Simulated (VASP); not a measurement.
Wanted: the native input for a VASP 6.6.1 run.

```yaml
Task: relaxation of cell and atoms
Functional: PBE
Potentials_or_basis: VASP PAW PBE potentials, release 64 (K_sv, Be, Cl)
Cutoff: 600 eV
k_mesh: 8 × 8 × 8
Occupations: gaussian, width 0.1 eV
Spin: no spin polarisation
Dipole_correction: no
Further_INCAR_settings: ALGO = Normal; EDIFF = 1e-07; IBRION = 2; EDIFFG = -0.01; NSW = 100; ISIF = 3
```

The structure of K4BeCl3 lies in POSCAR:

```
K4BeCl3
1.0
   -3.8929618272      3.8929618272      3.8929618272
    3.8929618272     -3.8929618272      3.8929618272
    3.8929618272      3.8929618272     -3.8929618272
K Be Cl
4 1 3
Direct
    0.5000000000      0.5000000000      0.5000000000
    0.0000000000      0.0000000000      0.5000000000
    0.0000000000      0.5000000000      0.0000000000
    0.5000000000      0.0000000000      0.0000000000
    0.0000000000      0.0000000000      0.0000000000
    0.0000000000      0.5000000000      0.5000000000
    0.5000000000      0.0000000000      0.5000000000
    0.5000000000      0.5000000000      0.0000000000
```

The cell was generated, and may not be a known phase.

One way to write it, as run:

INCAR

```
SYSTEM = K4BeCl3
PREC = Accurate ; ENCUT = 600
EDIFF = 1E-7 ; ISMEAR = 0
SIGMA = 0.1 ; LREAL = .FALSE.
LASPH = .TRUE. ; NELM = 60
ALGO = Normal ; ISIF = 3
LWAVE = .FALSE. ; LCHARG = .FALSE.
GGA = PE ; IBRION = 2
NSW = 100 ; EDIFFG = -0.01
```

KPOINTS

```
regular mesh
0
G
  8 8 8
  0 0 0
```

Potentials or basis: VASP PAW PBE potentials, release 64 (K_sv, Be, Cl).

Launch:

```sh
$ cat potpaw_PBE.64/K_sv/POTCAR potpaw_PBE.64/Be/POTCAR potpaw_PBE.64/Cl/POTCAR > POTCAR
$ mpirun -np 1 vasp_std > vasp.out
```

It gave:

```yaml
Relaxed_volume: 30.04 Å³/atom
Relaxed_cell: a = 6.783 Å, b = 6.783 Å, c = 6.783 Å, α = 109.47°, β = 109.47°, γ = 109.47°
Space_group_after_relaxing_to_0.1_Å: Im-3m (No. 229)
Energy_gained_by_relaxing: 0.5 meV/atom
Ionic_steps: 3
Pressure_after_relaxing: 0.0 GPa
Band_gap_on_the_k_mesh: zero (an odd number of electrons rules out a gap without spin polarisation)
```

Wall time 11 min on 1 thread of Intel(R) Xeon(R) Platinum 8559C (Emerald Rapids), with other jobs on the host, peak memory 0.57 GiB.
